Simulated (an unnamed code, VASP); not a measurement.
BN in VASP and in the unnamed code

Contents of INCAR:

```
ALGO = Normal
EDIFF = 1E-6
ENCUT = 520
GGA = PE
ISIF = 2
ISMEAR = 0
LASPH = T
LCHARG = F
LREAL = F
LWAVE = F
NBANDS = 16
NELM = 60
PREC = Accurate
SIGMA = 0.05
```

KPOINTS

```
k-points
0
Gamma
  12 12 4
```

POSCAR

```
BN
1.0
    2.5039917043      0.0000000000      0.0000000000
   -1.2519958522      2.1685204268      0.0000000000
    0.0000000000      0.0000000000      6.6612000000
B N
2 2
Direct
    0.2135246297      0.6666666667      0.2500000000
    0.6666666667      0.3333333333      0.7500000000
    0.3333333333      0.6666666667      0.7500000000
    0.6666666667      0.3333333333      0.2500000000
```

Input for the unnamed code:

```yaml
crystal:
  lattice:
    - [2.5039917043, 0.0, 0.0]
    - [-1.2519958522, 2.1685204268, 0.0]
    - [0.0, 0.0, 6.6612]
  atoms:
    - { symbol: B, position: [0.2135246297, 0.6666666667, 0.25] }
    - { symbol: B, position: [0.6666666667, 0.3333333333, 0.75] }
    - { symbol: "N", position: [0.3333333333, 0.6666666667, 0.75] }
    - { symbol: "N", position: [0.6666666667, 0.3333333333, 0.25] }
basis:
  ecutwfc: 420
kpoints:
  mp_grid: { grid: [12, 12, 4] }
hamiltonian:
  xc: pbe
scf:
  occupations: { method: gaussian, width: 0.05 }
output:
  forces: true
  stress: true
  eigenvalues: true
```

Alike in both runs: task single point; functional PBE; k mesh 12 × 12 × 4; occupations gaussian, width 0.05 eV; no spin polarisation.

|  | VASP | unnamed code |
| --- | --- | --- |
| version | VASP 6.6.1 | unnamed code |
| potentials or method | VASP PAW PBE potentials, release 64 (B, N) | scalar-relativistic, plane waves, PAW |
| plane-wave cutoff (eV) | 520 | 420 |
| valence electrons in the cell | 16 | 16 |

|  | VASP | unnamed code | unnamed code less VASP |
| --- | --- | --- | --- |
| gap on the k mesh at the Fermi level (eV) | 2.08 | 2.09 | +0.012 |
| least direct gap on the mesh (eV) | 3.63 | 3.64 | +0.007 |
| pressure (GPa) | 21.1 | 21.0 | -0.03 |
| traceless stress, the component that is largest in VASP (GPa) | 25.28 | 25.14 | -0.136 |
| rms of the force components (eV/Å) | 6.196 | 6.172 | -0.0234 |

Atom by atom the forces differ by 0.026 eV/Å (rms over components).

Time and hardware:

|  | VASP | unnamed code |
| --- | --- | --- |
| wall time | not given | 9.7 s |
| run on | 1 core | 1 thread |
| processor | Intel Xeon Platinum 8559C (Emerald Rapids) | AMD EPYC 7R43 (Zen 3) |
| launch command | `mpirun -np 1 vasp_std > vasp.out` | `dft run input.yaml --threads 1 --pin off --max-ram 2560MiB --backend cpu --events-out ev --progress --plain --runs-dir out` |

Each run was timed once on a shared host, so it is rough. A run may also have computed things that aren't shown. The unnamed code was a development build. These times show the scale of the cost.
